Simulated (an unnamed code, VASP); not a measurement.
**Ag3B4 in VASP and in the unnamed code**

```
CELL_PARAMETERS angstrom
3.37699 0.00000 0.00000
-1.68850 2.92456 0.00000
0.00000 0.00000 10.30066
ATOMIC_POSITIONS crystal
Ag 0.00000 0.00000 0.00000
Ag 0.33333 0.66667 0.19909
Ag 0.66667 0.33333 0.80091
B 0.50000 0.00000 0.50000
B 0.00000 0.50000 0.50000
B 0.50000 0.50000 0.50000
B 0.00000 0.00000 0.50000
```

Alike in both runs: functional PBE; k mesh 12 × 12 × 4; occupations gaussian, width 0.1 eV; no spin polarisation.

The unnamed code relaxed the structure, and its values are those at the end. VASP's run is a single point on that final structure, the one shown.

|  | VASP | unnamed code |
| --- | --- | --- |
| version | VASP 6.6.1 | unnamed code |
| potentials or method | VASP PAW PBE potentials, release 64 (Ag, B) | scalar-relativistic, plane waves, PAW |
| plane-wave cutoff (eV) | 520 | 420 |
| valence electrons in the cell | 45 | 69 |

|  | VASP | unnamed code | unnamed code less VASP |
| --- | --- | --- | --- |
| gap on the k mesh at the Fermi level (eV) | none | none | - |
| pressure (GPa) | 0.0 | 0.0 | +0.05 |

A gap of «none» marks a metal or a gap that the smearing closes. With one functional, cell and mesh, what is left measures potentials, basis and numerics. VASP's potentials hold 45 valence electrons a cell and the unnamed code's 69, so a difference there can come from the potentials and not from the codes.

Time and hardware:

|  | VASP | unnamed code |
| --- | --- | --- |
| wall time | not given | 95 s |
| run on | 1 core | 1 thread |
| processor | Intel Xeon Platinum 8259CL (Skylake/Cascade Lake) | Arm Neoverse V2 |
| launch command | `mpirun -np 1 vasp_std > vasp.out` | `dft run input.yaml --threads 1 --pin off --max-ram 2560MiB --backend cpu --events-out ev --progress --plain --runs-dir out` |

Each run was timed once on a shared host, so it is rough. The unnamed code's time covers its whole relaxation, of 7 steps. The unnamed code was a development build.
